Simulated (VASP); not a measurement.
A run of VASP 6.6.1 is set up as follows.

Contents of INCAR:

```
SYSTEM = TaN
PREC = Accurate ; ENCUT = 520
EDIFF = 1E-7 ; ISMEAR = 0
SIGMA = 0.15 ; LREAL = .False.
LASPH = .True. ; NELM = 60
ALGO = Normal ; ISIF = 2
LWAVE = .False. ; LCHARG = .True.
GGA = PE ; LELF = .True.
LVHAR = .True. ; NBANDS = 24
```

KPOINTS

```
Automatic mesh
0
Gamma
  15 15 8
  0 0 0
```

Contents of POSCAR:

```
TaN
1.0
    2.9168996769      0.0000000000      0.0000000000
   -1.4584498385      2.5261092205      0.0000000000
    0.0000000000      0.0000000000      5.9142266377
Ta N
2 2
Direct
   -0.0540762605     -0.0395865702      0.0000000000
    0.0540762605      0.0395865702      0.5000000000
    0.3333333333      0.6666666667      0.2500000000
    0.6666666667      0.3333333333      0.7500000000
```

Potentials or basis: VASP PAW PBE potentials, release 64 (Ta_pv, N).

The run is started by

```sh
$ cat potpaw_PBE.64/Ta_pv/POTCAR potpaw_PBE.64/N/POTCAR > POTCAR
$ mpirun -np 1 vasp_std > vasp.out
```

(1) Predict the pressure.

(2) Predict the largest force.

Answers

(1) 3.8 GPa.

(2) 1.814 eV/Å.

Caveat: the cell differs from its parent crystal (atoms displaced along several vibrational modes); the cell stands under pressure; forces of over 1 eV/Å act on the atoms, so gaps and moduli don't describe the material at rest.

Timing: the PBE single point behind this (4 atoms in its input) took 5.5 min on one MPI rank of AMD EPYC 9R45 (Zen 5). The host was shared with other jobs.
